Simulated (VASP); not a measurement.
Input of a VASP 6.6.1 run:

File INCAR:

```
PREC = Accurate ; ENCUT = 520
EDIFF = 1E-7 ; ISMEAR = 0
SIGMA = 0.1 ; LREAL = F
LASPH = T ; NELM = 80
ALGO = Normal ; ISIF = 2
LWAVE = F ; LCHARG = T
GGA = PE ; LELF = T
LVHAR = T ; NBANDS = 54
```

KPOINTS

```
Automatic mesh
0
Gamma
  8 8 8
```

The input POSCAR:

```
InC2
1.0
    5.5490869863      0.0000000000      0.0000000000
    0.0000000000      5.5490869863      0.0000000000
    0.0000000000      0.0000000000      5.5490869863
In C
4 8
Direct
    0.0000000000      0.0000000000      0.0000000000
    0.5000000000      0.0000000000      0.5000000000
    0.5000000000      0.5000000000      0.0000000000
    0.0000000000      0.5000000000      0.5000000000
    0.5671143601      0.9328856399      0.0671143601
    0.9328856399      0.0671143601      0.5671143601
    0.0671143601      0.5671143601      0.9328856399
    0.4328856399      0.4328856399      0.4328856399
    0.5671143601      0.5671143601      0.5671143601
    0.9328856399      0.4328856399      0.0671143601
    0.0671143601      0.9328856399      0.4328856399
    0.4328856399      0.0671143601      0.9328856399
```

Potentials or basis: VASP PAW PBE potentials, release 64 (In_d, C).

Launch:

```sh
$ cat potpaw_PBE.64/In_d/POTCAR potpaw_PBE.64/C/POTCAR > POTCAR
$ mpirun -np 1 vasp_std > vasp.out
```

Estimate the band gap on the k mesh.

zero (bands 42 and 43 overlap by 2.26 eV).

Predict the pressure.

0.2 GPa.

Forces on the atoms (eV/Å):
```
In   0.000  0.000  0.000
In   0.000  0.000  0.000
In   0.000  0.000  0.000
In   0.000  0.000  0.000
C    0.045 -0.045  0.045
C   -0.045  0.045  0.045
C    0.045  0.045 -0.045
C   -0.045 -0.045 -0.045
C    0.045  0.045  0.045
C   -0.045 -0.045  0.045
C    0.045 -0.045 -0.045
C   -0.045  0.045 -0.045
```

Caveat: spin-orbit coupling is left out, which moves the levels of the heavy elements.

Timing: the PBE single point behind this (12 atoms in its input) took 4.6 min of wall time on one MPI rank of Intel Xeon 6975P-C (Granite Rapids). The host was shared with other jobs.
